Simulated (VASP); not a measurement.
Ge, 2 atoms in the cell. Symmetry: Fd-3m, No. 227, cubic system. Conventional cell: a = 5.761 Å, b = 5.761 Å, c = 5.761 Å, α = 90.00°, β = 90.00°, γ = 90.00°. Ge (site symmetry -43m) has 4 Ge at 2.49 Å within 3.3 Å. 

- Program: VASP 6.6.1
- Task: single point
- Functional: PBE
- Potentials or basis: VASP PAW PBE potentials, release 64 (Ge_d)
- Cutoff: 500 eV
- k mesh: 12 × 12 × 12
- Occupations: gaussian, width 0.1 eV
- Spin: no spin polarisation
- Dipole correction: no
- Further INCAR settings: ALGO = Normal; EDIFF = 1e-06; NBANDS = 21

Potentials or basis: VASP PAW PBE potentials, release 64 (Ge_d).

Command:

```bash
$ cat potpaw_PBE.64/Ge_d/POTCAR > POTCAR
$ mpirun -np 1 vasp_std > vasp.out
```

Hardware: 1 thread of Intel(R) Xeon(R) Processor (Emerald Rapids), with other jobs on the host.

Task: Estimate the wall time of this run.

Result: It took 54 s on 1 thread of Intel(R) Xeon(R) Processor (Emerald Rapids), on a shared host, peak memory 0.2 GiB. Counts: scf iterations 12, k points 72.
